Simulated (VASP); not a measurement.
C: single point with PBE+D3(BJ)

The system is C.

```
C
1.0
     0.00000    2.33734    3.24679
     1.17797    0.00000    3.24679
     1.17797    2.33734    0.00000
C
2
Cartesian
  1.1780 0.7793 3.2468
  1.1780 3.8954 3.2468
```

```
Program             : VASP 6.6.1
Task                : single point
Functional          : PBE
Dispersion          : D3(BJ)
Potentials or basis : VASP PAW PBE potentials, release 64 (C)
Cutoff              : 520 eV
k mesh              : 18 × 18 × 18
Occupations         : gaussian, width 0.03 eV
Spin                : no spin polarisation
```

| Item | Value |
| --- | --- |
| Pressure | -12.9 GPa |
| Largest force | 0.314 eV/Å |
| Dispersion energy per atom | -0.158 eV |

Forces on the atoms (eV/Å):
```
C    0.000 -0.314  0.000
C    0.000  0.314  0.000
```

Stress tensor (GPa, compression positive):
```
 36.80   0.00   0.00
  0.00 -78.16   0.00
  0.00   0.00   2.64
```

It took 3.5 min on 1 thread of Intel(R) Xeon(R) Platinum 8259CL CPU @ 2.50GHz (Skylake/Cascade Lake), on a shared host, peak memory 0.26 GiB.

Caveat: the stress differs along the axes, from -78 to 37 GPa.
